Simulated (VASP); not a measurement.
Here is a VASP 6.6.1 calculation.

File INCAR:

```
SYSTEM = ZnSe7
  PREC = Accurate
  ENCUT = 500
  EDIFF = 1E-6
  ISMEAR = 0
  SIGMA = 0.2
  LREAL = .FALSE.
  LASPH = .TRUE.
  NELM = 120
  ALGO = Normal
  ISIF = 2
  LWAVE = .FALSE.
  LCHARG = .FALSE.
  GGA = PE
  NBANDS = 37
  GGA_COMPAT = .FALSE.
```

File KPOINTS:

```
Automatic mesh
0
G
  3 3 3
  0 0 0
```

POSCAR

```
ZnSe7
1.0
    6.2978044831      0.0000000000      0.0000000000
    0.0000000000      6.2978044831      0.0000000000
    0.0000000000      0.0000000000      6.2978044831
Zn Se
1 7
Direct
    0.0000000000      0.0000000000      0.0000000000
    0.2563551087      0.2563551087      0.2563551087
    0.0000000000      0.5000000000      0.5000000000
    0.5000000000      0.5000000000      0.0000000000
    0.5000000000      0.0000000000      0.5000000000
    0.7436448913      0.2563551087      0.7436448913
    0.7436448913      0.7436448913      0.2563551087
    0.2563551087      0.7436448913      0.7436448913
```

Potentials or basis: VASP PAW PBE potentials, release 64 (Zn, Se).

Run with:

```bash
$ cat potpaw_PBE.64/Zn/POTCAR potpaw_PBE.64/Se/POTCAR > POTCAR
$ mpirun -np 1 vasp_std > vasp.out
```

What does it give for the largest force?

0.010 eV/Å.

Estimate the band gap on the k mesh.

zero (filled and empty bands touch).

Forces in eV/Å, atoms in the order of the input:
```
Zn   0.000  0.000  0.000
Se   0.006  0.006  0.006
Se   0.000  0.000  0.000
Se   0.000  0.000  0.000
Se   0.000  0.000  0.000
Se  -0.006  0.006 -0.006
Se  -0.006 -0.006  0.006
Se   0.006 -0.006 -0.006
```

Caveat: semilocal functionals underestimate gaps, and a narrow one can read as zero.

Cost: the PBE single point behind this (8 atoms in its input) took 29 s (wall time) on one MPI rank of Intel Xeon 8481C. The host was shared with other jobs.
